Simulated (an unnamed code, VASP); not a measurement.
Ge7Au: VASP beside the unnamed code

```
Ge Au
1.0
     5.79795    0.00000    0.00000
     0.00000    5.79795    0.00000
     0.00000    0.00000    5.79795
Ge Au
7 1
Direct
  0.25102 0.25102 0.25102
  0.00000 0.50000 0.50000
  0.50000 0.50000 0.00000
  0.50000 0.00000 0.50000
  0.74898 0.25102 0.74898
  0.74898 0.74898 0.25102
  0.25102 0.74898 0.74898
  0.00000 0.00000 0.00000
```

Change from the starting cell: species swapped into the Si7Ge type (P-43m, No. 215).

Alike in both runs: functional PBE; k mesh 8 × 8 × 8; occupations gaussian, width 0.1 eV; no spin polarisation.

The unnamed code relaxed the structure, and its values are those at the end. VASP's run is a single point on that final structure, the one shown.

|  | VASP | unnamed code |
| --- | --- | --- |
| version | VASP 6.6.1 | unnamed code |
| potentials or method | VASP PAW PBE potentials, release 64 (Ge_d, Au) | scalar-relativistic, plane waves, PAW |
| plane-wave cutoff (eV) | 520 | 420 |
| valence electrons in the cell | 109 | 117 |

```tsv
	VASP	unnamed code	unnamed code less VASP
gap on the k mesh at the Fermi level (eV)	none	none	-
pressure (GPa)	0.0	0.0	+0.02
```

A gap of «none» marks a metal or a gap that the smearing closes. The functional is the same, so the differences come from potentials, cutoffs and numerics. VASP's potentials hold 109 valence electrons a cell and the unnamed code's 117, so a difference there can come from the potentials and not from the codes.

Spin-orbit coupling is off throughout.

Time and hardware:

- unnamed code: 105 s of wall time on 1 thread of an Intel Xeon Platinum 8259CL (Skylake/Cascade Lake), started by `dft run input.yaml --threads 1 --pin off --max-ram 2048MiB --backend cpu --events-out ev --progress --plain --runs-dir out`.

Each run was timed once on a host shared with other jobs, which can slow it. The unnamed code's time covers its whole relaxation, of 2 steps. The unnamed code was a development build. These times show the scale of the cost.
